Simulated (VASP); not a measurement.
# C (R-3m) in VASP: further runs

The runs below take C through single point, with LDA.

Program: VASP 6.6.1. These are calculated values, not measurements. Logs are shortened: lines on timing, memory, paths and dates and some standing lists are left out, and cuts for length are marked.

**1. The cell of the first run**

Symmetry: R-3m, No. 166, trigonal system. Conventional cell: a = 2.990 Å, b = 2.990 Å, c = 4.395 Å, α = 90.00°, β = 90.00°, γ = 120.00°. Within 1.5 Å of C (site symmetry 3m) lie 1 C at 1.10 Å.

**2. Single point, LDA**

File INCAR:

```
SYSTEM = C
PREC = Accurate
ENCUT = 600
EDIFF = 1E-6
ISMEAR = 0
SIGMA = 0.05
LREAL = .FALSE.
LASPH = .TRUE.
NELM = 120
ALGO = Normal
ISIF = 2
LWAVE = .FALSE.
LCHARG = .FALSE.
GGA = CA
NBANDS = 11
GGA_COMPAT = .FALSE.
```

File KPOINTS:

```
Automatic mesh
0
G
  12 12 12
  0 0 0
```

File POSCAR:

```
C
1.0
   -0.5638545350      1.5505999714      1.5505999714
    1.5505999714     -0.5638545350      1.5505999714
    1.5505999714      1.5505999714     -0.5638545350
C
2
Direct
    0.5000000000      0.5000000000      0.5000000000
    0.7500000000      0.7500000000      0.7500000000
```

Potentials or basis: VASP PAW LDA potentials, release 64 (C).

The run is started by

```
> cat potpaw_LDA.64/C/POTCAR > POTCAR
> mpirun -np 1 vasp_std > vasp.out
```

OUTCAR:

```text
SYSTEM = C
   PREC = Accurate
   ENCUT = 600
   EDIFF = 1E-6
   ISMEAR = 0
   LREAL = .FALSE.
   LASPH = .TRUE.
   NELM = 120
   ISIF = 2
   GGA = CA

 ion  position               nearest neighbor table
   1  0.500  0.500  0.500-   2 1.10   2 1.76   2 1.76   2 1.76
   2  0.750  0.750  0.750-   1 1.10   1 1.76   1 1.76   1 1.76

  LATTYP: Found a trigonal (rhomboedric) cell.
 ALAT       =     2.2642112267
 COS(alpha) =     0.1279069768

  Lattice vectors:

 A1 = (  -0.5638545350,   1.5505999714,   1.5505999714)
 A2 = (   1.5505999714,  -0.5638545350,   1.5505999714)
 A3 = (   1.5505999714,   1.5505999714,  -0.5638545350)

Analysis of symmetry for initial positions (statically):
=====================================================================
 Subroutine PRICEL returns:
 Original cell was already a primitive cell.

 Routine SETGRP: Setting up the symmetry group for a
 trigonal (rhombohedral) supercell.

 Subroutine GETGRP returns: Found 12 space group operations
 (whereof  6 operations were pure point group operations)
 out of a pool of 12 trial point group operations.

The static configuration has the point symmetry C_3v.
 The point group associated with its full space group is D_3d.

Analysis of symmetry for dynamics (positions and initial velocities):
=====================================================================
 Subroutine PRICEL returns:
 Original cell was already a primitive cell.

 Routine SETGRP: Setting up the symmetry group for a
 trigonal (rhombohedral) supercell.

 Subroutine GETGRP returns: Found 12 space group operations
 (whereof  6 operations were pure point group operations)
 out of a pool of 12 trial point group operations.

The dynamic configuration has the point symmetry C_3v.
 The point group associated with its full space group is D_3d.

 Subroutine INISYM returns: Found 12 space group operations
 (whereof  6 operations are pure point group operations),
 and found     1 'primitive' translations

----------------------------------------------------------------------------------------

                                     Primitive cell

  volume of cell :      11.3443

  direct lattice vectors                    reciprocal lattice vectors
    -0.563854535  1.550599971  1.550599971    -0.183919251  0.289015966  0.289015966
     1.550599971 -0.563854535  1.550599971     0.289015966 -0.183919251  0.289015966
     1.550599971  1.550599971 -0.563854535     0.289015966  0.289015966 -0.183919251

  length of vectors
     2.264211227  2.264211227  2.264211227     0.448203913  0.448203913  0.448203913

  position of ions in fractional coordinates (direct lattice)
     0.500000000  0.500000000  0.500000000
     0.750000000  0.750000000  0.750000000

  ion indices of the primitive-cell ions
   primitive index   ion index
                 1           1
                 2           2

----------------------------------------------------------------------------------------

 KPOINTS: Automatic mesh

Automatic generation of k-mesh.
 Grid dimensions read from file:
 generate k-points for:   12   12   12

 Generating k-lattice:

  Cartesian coordinates                     Fractional coordinates (reciprocal lattice)
    -0.015326604  0.024084664  0.024084664     0.083333333  0.000000000 -0.000000000
     0.024084664 -0.015326604  0.024084664     0.000000000  0.083333333 -0.000000000
     0.024084664  0.024084664 -0.015326604    -0.000000000 -0.000000000  0.083333333

  Length of vectors
     0.037350326  0.037350326  0.037350326

  Shift w.r.t. Gamma in fractional coordinates (k-lattice)
     0.000000000  0.000000000  0.000000000

 Subroutine IBZKPT returns following result:
 ===========================================

 Found    189 irreducible k-points:

 Following reciprocal coordinates:
            Coordinates               Weight
  0.000000  0.000000  0.000000      1.000000
  0.083333 -0.000000 -0.000000      6.000000
  0.166667  0.000000  0.000000      6.000000
  0.250000  0.000000 -0.000000      6.000000
  0.333333  0.000000 -0.000000      6.000000
  0.416667 -0.000000 -0.000000      6.000000
[... 16 lines left out ...]
  0.500000  0.166667 -0.000000     12.000000
 -0.416667  0.166667  0.000000     12.000000
 [... further k-points ...]
   k-points           NKPTS =    189   k-points in BZ     NKDIM =    189   number of bands    NBANDS=     11
   number of dos      NEDOS =    301   number of ions     NIONS =      2
   total plane-waves  NPLWV =   5832
   dimension x,y,z NGX =    18 NGY =   18 NGZ =   18
   dimension x,y,z NGXF=    36 NGYF=   36 NGZF=   36
   ions per type =               2
   NGX,Y,Z   is equivalent  to a cutoff of  13.22, 13.22, 13.22 a.u.
   NGXF,Y,Z  is equivalent  to a cutoff of  26.43, 26.43, 26.43 a.u.
 SYSTEM =  C
   PREC   = accura    normal or accurate (medium, high low for compatibility)
   ISTART =      0    job   : 0-new  1-cont  2-samecut
   ICHARG =      2    charge: 1-file 2-atom 10-const
   ISPIN  =      1    spin polarized calculation?
   LNONCOLLINEAR =      F non collinear calculations
   LSORBIT =      F    spin-orbit coupling
   LASPH  =      T    aspherical Exc in radial PAW
   ENCUT  =  600.0 eV  44.10 Ry    6.64 a.u.   4.52  4.52  4.52*2*pi/ulx,y,z
   NELM   =    120;   NELMIN=  2; NELMDL= -5     # of ELM steps
   EDIFF  = 0.1E-05   stopping-criterion for ELM
   LREAL  =      F    real-space projection
   EDIFFG = 0.1E-04   stopping-criterion for IOM
   NSW    =      0    number of steps for IOM
   IBRION =     -1    ionic relax: 0-MD 1-quasi-New 2-CG
   NFREE  =      0    steps in history (QN), initial steepest desc. (CG)
   ISIF   =      2    stress and relaxation
   ISYM   =      2    0-nonsym 1-usesym 2-fastsym
   POTIM  = 0.5000    time-step for ionic-motion
   TEBEG  =    0.0;   TEEND  =   0.0 temperature during run
   PSTRESS=    0.0 pullay stress
   NELECT =       8.0000    total number of electrons
   NUPDOWN=      -1.0000    fix difference up-down
   EMIN   =  10.00;   EMAX   =-10.00  energy-range for DOS
   EFERMI =   0.00;   METHOD = LEGACY
   ISMEAR =     0;   SIGMA  =   0.05  broadening in eV -4-tet -1-fermi 0-gaus
   EFERMI_NEDOS =   21; number of points for ismear=-14 and -15
   IALGO  =     38    algorithm
   IMIX   =      4    mixing-type and parameters
     AMIX     =   0.40;   BMIX     =  1.00
     AMIX_MAG =   1.60;   BMIX_MAG =  1.00
  volume/ion in A,a.u.               =       5.67        38.28
  Fermi-wavevector in a.u.,A,eV,Ry     =   1.457178  2.753668 28.890189  2.123369
  Thomas-Fermi vector in A             =   2.574010
   LORBIT       =      0    0 simple, 1 ext, 2 COOP (PROOUT), +10 PAW based schemes
   GGA     = CA    functional components
   LHFCALC =     F    Hartree Fock is set to
   AEXX    =    0.0000 exact exchange contribution
   IVDW    =     0    specifies the selected vdW correction
   LEPSILON=     F    determine dielectric tensor
   LRPA    =     F    only Hartree local field effects (RPA)
 non-spin polarized calculation
 Gauss-broadening in eV      SIGMA  =   0.05
  energy-cutoff  :      600.00
  volume of cell :       11.34
 maximum number of plane-waves:       390
   NGX =  9   NGY =  9   NGZ =  9

 number of electron       8.0000003 magnetization

 Free energy of the ion-electron system (eV)
  ---------------------------------------------------
  ext. energy  EPLUGINS =         0.00000000
  ---------------------------------------------------
  free energy    TOTEN  =       -12.19669461 eV

  energy without entropy =      -12.19615585  energy(sigma->0) =      -12.19642523

 E-fermi :  10.6163     XC(G=0): -13.3990

 val. band max:       10.6038227034   @ k =   0.5000   0.5000  -0.0000
 cond. band min:      10.6688655839   @ k =   0.5000   0.4167   0.4167
 fundamental gap:      0.0650428804
 Fermi energy:        10.6162507557

 k-point     1 :       0.0000    0.0000    0.0000
  band No.  band energies     occupation
      1     -12.3416      2.00000
      2       5.3861      2.00000
      3      10.3353      2.00000
      4      10.3353      2.00000
      5      11.5384      0.00000
      6      11.5384      0.00000
      7      13.4594      0.00000
      8      31.4120      0.00000
      9      39.0875      0.00000
     10      39.0875      0.00000
     11      40.8495      0.00000

 k-point     2 :       0.0833   -0.0000   -0.0000
  band No.  band energies     occupation
      1     -12.1929      2.00000
      2       4.9309      2.00000
      3       8.6229      2.00000
      4      10.3832      2.00000
      5      11.6762      0.00000
      6      12.4218      0.00000
      7      14.8890      0.00000
      8      31.1089      0.00000
      9      36.9089      0.00000
     10      38.9442      0.00000
     11      40.2903      0.00000

 k-point     3 :       0.1667    0.0000    0.0000
  band No.  band energies     occupation
      1     -11.7513      2.00000
      2       3.3049      2.00000
      3       7.3754      2.00000
      4      10.5525      1.92843
      5      12.0260      0.00000
      6      12.9583      0.00000
      7      17.5682      0.00000
      8      30.3232      0.00000
      9      34.1230      0.00000
     10      38.8835      0.00000
     11      38.9845      0.00000

 k-point     4 :       0.2500    0.0000   -0.0000
  band No.  band energies     occupation
      1     -11.0361      2.00000
      2       0.9989      2.00000
      3       6.9303      2.00000
      4      10.8699      0.00000
      5      12.4444      0.00000
      6      13.5555      0.00000
      7      20.0088      0.00000
      8      29.2464      0.00000
      9      31.8916      0.00000
     10      37.5201      0.00000
     11      37.9393      0.00000

 k-point     5 :       0.3333    0.0000   -0.0000
  band No.  band energies     occupation
      1     -10.0996      2.00000
      2      -1.2600      2.00000
      3       6.7468      2.00000
      4      11.3105      0.00000
      5      12.7657      0.00000
      6      14.1835      0.00000
      7      21.8062      0.00000
      8      28.0017      0.00000
      9      30.4318      0.00000
     10      35.3247      0.00000
     11      37.7748      0.00000
[... 211 lines left out ...]
 k-point    21 :       0.3333    0.1667   -0.0000
  band No.  band energies     occupation
      1      -9.7972      2.00000
      2      -0.2508      2.00000
      3       5.1364      2.00000
      4       9.3841      2.00000
      5      13.4863      0.00000
      6      14.8279      0.00000
      7      21.3862      0.00000
      8      27.8887      0.00000
      9      30.1853      0.00000
     10      35.9674      0.00000
     11      37.9619      0.00000

 k-point    22 :       0.4167    0.1667   -0.0000
  band No.  band energies     occupation
      1      -8.8189      2.00000
      2      -2.1726      2.00000
      3       5.1539      2.00000
      4       9.6225      2.00000
      5      13.9801      0.00000
      6      14.8655      0.00000
      7      22.0383      0.00000
      8      27.8511      0.00000
      9      29.0946      0.00000
     10      35.6357      0.00000
     11      37.3873      0.00000

 k-point    23 :       0.5000    0.1667   -0.0000
  band No.  band energies     occupation
      1      -8.1398      2.00000
      2      -3.2605      2.00000
      3       4.9406      2.00000
      4       9.6892      2.00000
      5      14.3103      0.00000
      6      15.3214      0.00000
      7      22.3590      0.00000
      8      27.0525      0.00000
      9      29.3800      0.00000
     10      35.3549      0.00000
     11      36.6786      0.00000

 k-point    24 :      -0.4167    0.1667    0.0000
  band No.  band energies     occupation
      1      -8.4126      2.00000
      2      -2.8540      2.00000
      3       4.6136      2.00000
      4       9.5797      2.00000
      5      14.1909      0.00000
      6      16.1874      0.00000
      7      22.5024      0.00000
      8      26.2573      0.00000
      9      30.4659      0.00000
     10      34.9859      0.00000
     11      36.4594      0.00000

 [... further k-points ...]
[... 5 lines left out ...]
  --------------------------------------------------------------------------------------
  -------------------------------------------------------------------------------------
  Total       12.2185544     12.2185544     12.2185544     15.1919619     15.1919619     15.1919619
  in kB     1725.6556042   1725.6556042   1725.6556042   2145.5970501   2145.5970501   2145.5970501
  external PRESSURE =    1725.6556042 kB  Pullay stress =       0.0000000 kB

 VOLUME and BASIS-vectors are now :
 -----------------------------------------------------------------------------
  energy-cutoff  :      600.00
  volume of cell :       11.34
      direct lattice vectors                 reciprocal lattice vectors
    -0.563854535  1.550599971  1.550599971    -0.183919251  0.289015966  0.289015966
     1.550599971 -0.563854535  1.550599971     0.289015966 -0.183919251  0.289015966
     1.550599971  1.550599971 -0.563854535     0.289015966  0.289015966 -0.183919251

 POSITION                                       TOTAL-FORCE (eV/Angst)
 -----------------------------------------------------------------------------------
      1.26867      1.26867      1.26867       -14.359618    -14.359618    -14.359618
      1.90301      1.90301      1.90301        14.359618     14.359618     14.359618
 -----------------------------------------------------------------------------------
    total drift:                                0.000000     -0.000000      0.000000

  FREE ENERGIE OF THE ION-ELECTRON SYSTEM (eV)
  ---------------------------------------------------
  free  energy   TOTEN  =       -12.1966946093 eV

  energy  without entropy=      -12.1961558504  energy(sigma->0) =      -12.19642523
```

Run time: 20 s. Hardware: 1 thread of Intel Xeon 8481C, shared host; peak memory 0.12 GiB.

Results:

```yaml
Free_energy: -12.1967 eV
Pressure: 172.6 GPa
Largest_force: 24.872 eV/Å
Band_gap_on_the_k_mesh: zero (bands 4 and 5 overlap by 1.81 eV)
```

Forces on the atoms (eV/Å):
```
C   -14.360 -14.360 -14.360
C    14.360  14.360  14.360
```

Levels at points of the mesh, in eV from the Fermi level:
| k point | band 2 | band 3 | band 4 | band 5 | band 6 | band 7 |
| --- | --- | --- | --- | --- | --- | --- |
| (0.00, 0.00, 0.00) | -5.23 | -0.28 | -0.28 | 0.92 | 0.92 | 2.84 |
| (0.50, 0.00, 0.00) | -14.51 | -3.98 | 1.40 | 2.22 | 4.26 | 12.77 |
| (0.50, 0.50, 0.00) | -11.21 | -11.00 | -2.86 | -0.01 | 5.48 | 14.14 |
| (0.50, 0.50, 0.50) | -8.28 | -8.28 | -7.84 | -0.32 | 4.01 | 4.01 |

Caveat: the cell stands under pressure; forces of over 1 eV/Å act on the atoms, so gaps and moduli don't describe the material at rest.

**3. Single point, LDA**

File INCAR:

```
ALGO = Normal
EDIFF = 1E-6
ENCUT = 600
GGA_COMPAT = False
ISIF = 2
ISMEAR = 0
LASPH = True
LCHARG = False
LREAL = False
LWAVE = False
NBANDS = 11
NELM = 120
PREC = Accurate
SIGMA = 0.05
```

File KPOINTS:

```
k-points
0
Gamma
  12 12 12
```

File POSCAR:

```
C
1.0
   -0.3864880333      1.6125880011      1.6125880011
    1.6125880011     -0.3864880333      1.6125880011
    1.6125880011      1.6125880011     -0.3864880333
C
2
Direct
    0.5000000000      0.5000000000      0.5000000000
    0.7500000000      0.7500000000      0.7500000000
```

Potentials or basis: VASP PAW LDA potentials, release 64 (C).

The run is started by

```
> cat potpaw_LDA.64/C/POTCAR > POTCAR
> mpirun -np 1 vasp_std > vasp.out
```

It took 11 s on 1 thread of Intel Xeon 8481C, shared host; peak memory 0.12 GiB.

Results (log left out):

- Free energy: -16.6674 eV
- Pressure: 68.0 GPa
- Largest force: 10.203 eV/Å
- Band gap on the k mesh: zero (bands 4 and 5 overlap by 0.02 eV)

Forces in eV/Å, atoms in the order of the input:
```
C   -5.891 -5.891 -5.891
C    5.891  5.891  5.891
```

Stress tensor (GPa, compression positive):
```
 67.95 154.12 154.12
154.12  67.95 154.12
154.12 154.12  67.95
```

Levels at points of the mesh, in eV from the Fermi level:
```
           k point  band 1  band 2  band 3  band 4  band 5  band 6  band 7  band 8  band 9
(0.00, 0.00, 0.00)  -22.59   -3.34    0.02    0.02    1.32    1.32    4.37   19.55   23.54
(0.50, 0.00, 0.00)  -18.26  -14.34   -3.65   -0.82    4.28    6.13   14.04   15.09   19.79
(0.50, 0.50, 0.00)  -15.49  -12.04   -9.65   -3.58    0.00    7.96   13.00   14.85   20.25
(0.50, 0.50, 0.50)  -14.77  -10.80   -6.74   -6.74    1.61    5.22    5.22   11.39   22.47
```

Caveat: the cell stands under pressure; forces of over 1 eV/Å act on the atoms, so gaps and moduli don't describe the material at rest.

The gap in the log of VASP goes by the Fermi energy; the results here count the filled bands.